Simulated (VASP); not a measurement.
Wanted: the native input for a VASP 6.6.1 run.

```yaml
Task: relaxation of cell and atoms
Functional: PBE
Potentials_or_basis: VASP PAW PBE potentials, release 64 (Nd_3, Mo_sv), 4f in core
Cutoff: 500 eV
k_mesh: 5 × 5 × 5
Occupations: gaussian, width 0.2 eV
Spin: no spin polarisation
Dipole_correction: no
Further_INCAR_settings: ALGO = Normal; EDIFF = 1e-07; IBRION = 2; EDIFFG = -0.08; NSW = 36; ISIF = 3
```

The structure of NdMo lies in POSCAR:

```
NdMo
1.0
    3.5913304500      0.0000000000      0.0000000000
    0.0000000000      3.5913304500      0.0000000000
    0.0000000000      0.0000000000      3.5913304500
Nd Mo
1 1
Direct
    0.0000000000      0.0000000000      0.0000000000
    0.5000000000      0.5000000000      0.5000000000
```

The cell was generated, and may not be a known phase.

The input as run:

INCAR

```
SYSTEM = NdMo
ALGO = Normal ; EDIFF = 1E-7
EDIFFG = -0.08 ; ENCUT = 500
GGA = PE ; GGA_COMPAT = .False.
IBRION = 2 ; ISIF = 3
ISMEAR = 0 ; LASPH = .True.
LCHARG = .False. ; LMAXMIX = 6
LREAL = .False. ; LWAVE = .False.
NELM = 200 ; NELMIN = 4
NSW = 36 ; PREC = Accurate
SIGMA = 0.2
```

KPOINTS

```
k-points
0
Gamma
  5 5 5
  0 0 0
```

Potentials or basis: VASP PAW PBE potentials, release 64 (Nd_3, Mo_sv), 4f in core.

Run with:

```bash
$ cat potpaw_PBE.64/Nd_3/POTCAR potpaw_PBE.64/Mo_sv/POTCAR > POTCAR
$ mpirun -np 1 vasp_std > vasp.out
```

It gave:

- Pressure after relaxing: -0.4 GPa
- Band gap on the k mesh: zero (an odd number of electrons rules out a gap without spin polarisation)

Caveat: the relaxation stopped at its first step, so nothing moved; spin-orbit coupling is left out, which moves the levels of the heavy elements; the 4f electrons are frozen in the core, so they carry no moment and show no levels.

Wall time 7.7 s on 1 thread of Intel(R) Xeon(R) Platinum 8488C (Sapphire Rapids), with other jobs on the host, peak memory 0.15 GiB.
